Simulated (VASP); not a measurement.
**BN: relaxation of cell and atoms with r2SCAN**

Crystal: BN.

```xyz
4
Lattice="2.4143 0.0000 0.0000 -1.2072 2.0909 0.0000 0.0000 0.0000 5.5572" Properties=species:S:1:pos:R:3 pbc="T T T"
B     0.0000    1.3939    1.3893
B     1.2072    0.6970    4.1679
N     0.0000    1.3939    4.1679
N     1.2072    0.6970    1.3893
```

- Program: VASP 6.6.1
- Task: relaxation of cell and atoms
- Functional: r2SCAN
- Potentials or basis: VASP PAW PBE potentials, release 64 (B, N)
- Cutoff: 600 eV
- k mesh: 12 × 12 × 4
- Occupations: gaussian, width 0.02 eV
- Spin: no spin polarisation
- Target pressure: 25 GPa
- Dipole correction: no
- Further INCAR settings: ALGO = Normal; EDIFF = 1e-06; IBRION = 2; EDIFFG = -0.008; NSW = 70; ISIF = 3

The relaxed volume is 6.93 Å³/atom. The relaxed cell is a = 2.464 Å, b = 2.464 Å, c = 5.273 Å, α = 90.00°, β = 90.00°, γ = 120.00°. The space group after relaxing (to 0.1 Å) is P6_3/mmc (No. 194). The energy change on relaxing (the run minimises the enthalpy) is -23.4 meV/atom and the ionic steps are 10. The pressure after relaxing is 25.0 GPa and the band gap on the k mesh is 4.58 eV (least direct gap 5.07 eV).

Stress tensor (GPa, compression positive):
```
25.01  0.00  0.00
 0.00 25.01  0.00
 0.00  0.00 24.91
```

The path:
| step | energy change (eV) | largest force (eV/Å) | pressure (GPa) | volume (Å³) |
| --- | --- | --- | --- | --- |
| 1 | 0.0000 | 0.0000 | 42.80 | 28.05 |
| 2 | -0.1377 | 0.0000 | -15.17 | 31.27 |
| 3 | -0.2671 | 0.0000 | 20.55 | 29.07 |
| 4 | -0.2605 | 0.0000 | 21.42 | 29.03 |
| 5 | -0.2085 | 0.0000 | 22.59 | 28.56 |
| 6 | -0.1154 | 0.0000 | 24.63 | 27.87 |
| 7 | -0.0881 | 0.0000 | 25.23 | 27.69 |
| 8 | -0.0923 | 0.0000 | 25.13 | 27.71 |
| 9 | -0.0965 | 0.0000 | 24.52 | 27.74 |
| 10 | -0.0934 | 0.0000 | 24.98 | 27.72 |

Final structure:
```yaml
crystal:
  lattice:
    - [2.46383, 0.00000, 0.00000]
    - [-1.23192, 2.13374, 0.00000]
    - [0.00000, 0.00000, 5.27294]
  atoms:
    - { symbol: B, position: [0.33333, 0.66667, 0.25000] }
    - { symbol: B, position: [0.66667, 0.33333, 0.75000] }
    - { symbol: N, position: [0.33333, 0.66667, 0.75000] }
    - { symbol: N, position: [0.66667, 0.33333, 0.25000] }
```

Levels at points of the mesh, in eV from the valence-band top:
```tsv
k point	band 4	band 5	band 6	band 7	band 8	band 9	band 10	band 11	band 12
(0.00, 0.00, 0.00)	-2.62	-1.75	-1.75	-1.46	-1.46	8.06	12.04	12.04	12.70
(0.50, 0.00, 0.00)	-9.62	-4.90	-4.46	-3.00	-0.39	4.82	7.94	10.29	11.01
(0.00, 0.00, 0.50)	-5.87	-1.61	-1.61	-1.61	-1.61	11.73	11.73	12.35	12.35
(0.50, 0.00, 0.50)	-9.88	-4.68	-4.68	-1.31	-1.31	5.19	5.19	10.93	10.93
```

Run time: 9.8 min on 1 thread of Intel(R) Xeon(R) 6975P-C (Granite Rapids), on a shared host, peak memory 0.17 GiB.

Caveat: the cell is relaxed towards a set pressure, so the run minimises the enthalpy, not the energy; the PAW data sets were made with another functional, which shifts forces and pressure a little. A k mesh can miss the band edges.
